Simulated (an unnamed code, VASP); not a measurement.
**ZnF2 in VASP and in the unnamed code**

```
Zn F
1.0
     4.74953    0.00000    0.00000
     0.00000    4.74953    0.00000
     0.00000    0.00000    3.15862
Zn F
2 4
Direct
  0.50000 0.50000 0.50000
  0.00000 0.00000 0.00000
  0.69584 0.69584 0.00000
  0.80416 0.19584 0.50000
  0.30416 0.30416 0.00000
  0.19584 0.80416 0.50000
```

Change from the starting cell: equal strain along all axes, cell held, atoms relaxed: +1.0 %.

Alike in both runs: functional r2SCAN; k mesh 6 × 6 × 8; occupations gaussian, width 0.02 eV; no spin polarisation.

The unnamed code relaxed the structure, and its values are those at the end. VASP's run is a single point on that final structure, the one shown.

```csv
,VASP,unnamed code
version,VASP 6.6.1,unnamed code
potentials or method,"VASP PAW PBE potentials, release 64 (Zn, F)","scalar-relativistic, plane waves, PAW"
plane-wave cutoff (eV),660,500
valence electrons in the cell,52,52
```

```tsv
	VASP	unnamed code	unnamed code less VASP
gap on the k mesh at the Fermi level (eV)	4.19	4.25	+0.057
least direct gap on the mesh (eV)	4.19	4.25	+0.057
pressure (GPa)	-3.0	-3.3	-0.28
rms of the force components (eV/Å)	0.008	0.000	-0.0077
```

VASP's potentials were made for PBE, not for r2SCAN. The functional is the same, so the differences come from potentials, cutoffs and numerics. The unnamed code's warnings: stress scf threshold loose.

Time and hardware:

|  | VASP | unnamed code |
| --- | --- | --- |
| wall time | not given | 21 s |
| run on | 1 core | 1 thread |
| processor | AMD EPYC 9R45 (Zen 5) | Intel Xeon 6975P-C (Granite Rapids) |
| launch command | `mpirun -np 1 vasp_std > vasp.out` | `dft run input.yaml --threads 1 --pin off --max-ram 2560MiB --backend cpu --events-out ev --progress --plain --runs-dir out` |

Each run was timed once on a shared host, so it is rough. The unnamed code's time covers its whole relaxation, of 3 steps. The unnamed code was a development build.
